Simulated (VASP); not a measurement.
The system is ZrAs.

```
CELL_PARAMETERS angstrom
2.94855 0.00000 0.00000
-1.47428 2.55352 0.00000
0.00000 0.00000 5.81008
ATOMIC_POSITIONS crystal
Zr 0.00000 0.00000 0.38863
As 0.00000 0.00000 0.98608
```

Base run:

* Program: VASP 6.6.1
* Functional: PBE
* Potentials or basis: VASP PAW PBE potentials, release 64 (Zr_sv, As)
* Cutoff: 500 eV
* k mesh: 7 × 7 × 4
* Occupations: fermi-dirac, width 0.05 eV
* Spin: non-collinear spin, zero start, spin-orbit coupling
* Starting moments: [[0.0, 0.0, 0.0], [0.0, 0.0, 0.0]] μB

Its results: pressure 15.3 GPa; net moment 0.00 μB per cell; largest force 4.660 eV/Å.

**Question.** The run is repeated on the same cell with these changes: functional from PBE to HSE06; cutoff from 500 eV to 400 eV; k mesh from 7 × 7 × 4 to 4 × 4 × 2. What comes out?

**Answer.** Pressure 12.8 GPa; net moment 0.00 μB per cell; largest force 4.015 eV/Å.

Several settings changed at once.

Caveats: some runs use coarse meshes; the stress differs along the axes, from 11 to 24 GPa (at least some runs); forces of over 1 eV/Å act on the atoms, so gaps and moduli don't describe the material at rest (at least some runs); the PAW data sets were made with another functional, which shifts forces and pressure a little (at least some runs).

Wall times with 2 atoms in the input: PBE single point with spin-orbit coupling, 2.4 min on one MPI rank of Intel Xeon 8481C; HSE06 single point with spin-orbit coupling, 17 min on one MPI rank of virtual AMD Turin. Launch command: `mpirun -np 1 vasp_ncl > vasp.out`. This isn't a like-for-like benchmark. The hosts were shared with other jobs, which can slow a run.
